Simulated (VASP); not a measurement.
Write the native input for VASP 6.6.1 that does the following.

- Task: single point
- Functional: PBE
- Potentials or basis: VASP PAW PBE potentials, release 64 (B, Ru_pv, Pd)
- Cutoff: 500 eV
- k mesh: 4 × 4 × 3
- Occupations: gaussian, width 0.2 eV
- Spin: no spin polarisation
- Dipole correction: no
- Further INCAR settings: ALGO = Normal; EDIFF = 1e-06; NBANDS = 34

The structure of B4PdRu2 lies in POSCAR:

```
B4PdRu2
1.0
    3.9116450739      0.0000000000      0.0000000000
    0.0000000000      3.9116450739      0.0000000000
    0.0000000000      0.0000000000      7.2932659265
B Ru Pd
4 2 1
Direct
    0.3000953877      0.0000000000      0.5000000000
    0.6999046123      0.0000000000      0.5000000000
    0.0000000000      0.3000953877      0.5000000000
    0.0000000000      0.6999046123      0.5000000000
    0.5000000000      0.5000000000      0.3336788730
    0.5000000000      0.5000000000      0.6663211270
    0.5000000000      0.5000000000      0.0000000000
```

The cell was generated, and may not be a known phase.

The input as run:

INCAR

```
SYSTEM = B4PdRu2
PREC     = Accurate       ! precision mode
ENCUT    = 500            ! plane-wave cutoff, eV
EDIFF    = 1E-6           ! SCF threshold, eV
ISMEAR   = 0              ! smearing method
SIGMA    = 0.2            ! smearing width, eV
LREAL    = .FALSE.        ! projectors in reciprocal space
LASPH    = .TRUE.         ! aspherical terms in the spheres
NELM     = 120            ! most SCF steps
ALGO     = Normal         ! electronic algorithm
ISIF     = 2              ! what is computed and relaxed
LWAVE    = .FALSE.        ! write WAVECAR
LCHARG   = .FALSE.        ! write CHGCAR
GGA      = PE             ! functional
NBANDS   = 34             ! bands
GGA_COMPAT= .FALSE.
```

KPOINTS

```
Automatic mesh
0
G
  4 4 3
  0 0 0
```

Potentials or basis: VASP PAW PBE potentials, release 64 (B, Ru_pv, Pd).

The run is started by

```sh
$ cat potpaw_PBE.64/B/POTCAR potpaw_PBE.64/Ru_pv/POTCAR potpaw_PBE.64/Pd/POTCAR > POTCAR
$ mpirun -np 1 vasp_std > vasp.out
```

Results of the run:

| Property | Result |
| --- | --- |
| Pressure | 0.0 GPa |
| Largest force | 0.065 eV/Å |
| Band gap on the k mesh | zero (bands 25 and 26 overlap by 0.74 eV) |

Caveat: the k points lie up to 0.40 Å⁻¹ apart, too coarse for converged energies and pressures of a metal.

Wall time 69 s on 1 thread of Intel(R) Xeon(R) Processor (Emerald Rapids), on a shared host, peak memory 0.22 GiB.
